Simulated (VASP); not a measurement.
## Ca2TaO2: single point with PBE

The system is Ca2TaO2.

```
Ca Ta O
1.0
     2.42050    0.00000    0.00000
     0.00000    4.20401    0.00000
     0.00000    0.00000    4.84613
Ca Ta O
2 1 2
Direct
  0.00000 0.50000 0.00000
  0.50000 0.00000 0.00000
  0.00000 0.00000 0.50000
  0.50000 0.72236 0.00000
  0.50000 0.27764 0.00000
```

The cell was generated, and may not be a known phase.

- Program: VASP 6.6.1
- Task: single point
- Functional: PBE
- Potentials or basis: VASP PAW PBE potentials, release 64 (Ca_sv, Ta_pv, O)
- Cutoff: 520 eV
- k mesh: 8 × 4 × 4
- Occupations: gaussian, width 0.1 eV
- Spin: no spin polarisation

| Property | Result |
| --- | --- |
| Pressure | 488.3 GPa |
| Largest force | 53.491 eV/Å |
| Band gap on the k mesh | zero (an odd number of electrons rules out a gap without spin polarisation) |

Forces on the atoms (eV/Å):
```
Ca    0.000   0.000   0.000
Ca    0.000   0.000   0.000
Ta    0.000   0.000   0.000
O     0.000 -53.491   0.000
O     0.000  53.491   0.000
```

Stress tensor (GPa, compression positive):
```
440.88   0.00   0.00
  0.00 952.17   0.00
  0.00   0.00  71.94
```

Levels at points of the mesh, in eV from the Fermi level:
| k point | band 19 | band 20 | band 21 | band 22 | band 23 | band 24 |
| --- | --- | --- | --- | --- | --- | --- |
| (0.00, 0.00, 0.00) | -3.81 | -2.65 | -0.45 | 0.17 | 0.20 | 3.95 |
| (0.50, 0.00, 0.00) | -2.27 | -1.44 | -0.47 | -0.20 | 0.16 | 1.39 |
| (0.00, 0.50, 0.00) | -3.92 | -2.44 | -0.68 | -0.37 | 0.89 | 1.31 |
| (0.50, 0.50, 0.00) | -2.21 | -1.49 | -0.02 | 1.16 | 1.18 | 2.59 |
| (0.00, 0.00, 0.50) | -2.94 | -2.41 | -0.82 | -0.56 | -0.45 | 0.18 |
| (0.50, 0.00, 0.50) | -3.14 | -2.05 | 0.57 | 0.91 | 1.71 | 3.08 |
| (0.00, 0.50, 0.50) | -4.25 | -2.66 | -0.53 | -0.16 | 1.04 | 1.34 |
| (0.50, 0.50, 0.50) | -2.69 | -2.66 | 0.09 | 0.46 | 2.61 | 3.21 |

Wall time 91 s on 1 thread of Intel Xeon 8481C, with other jobs on the host, peak memory 0.2 GiB.

Caveat: the k points lie up to 0.37 Å⁻¹ apart, too coarse for converged energies and pressures of a metal; atoms lie so close that the PAW spheres overlap strongly, which falsifies energies and pressures; spin-orbit coupling is left out, which moves the levels of the heavy elements; forces of over 1 eV/Å act on the atoms, so gaps and moduli don't describe the material at rest.
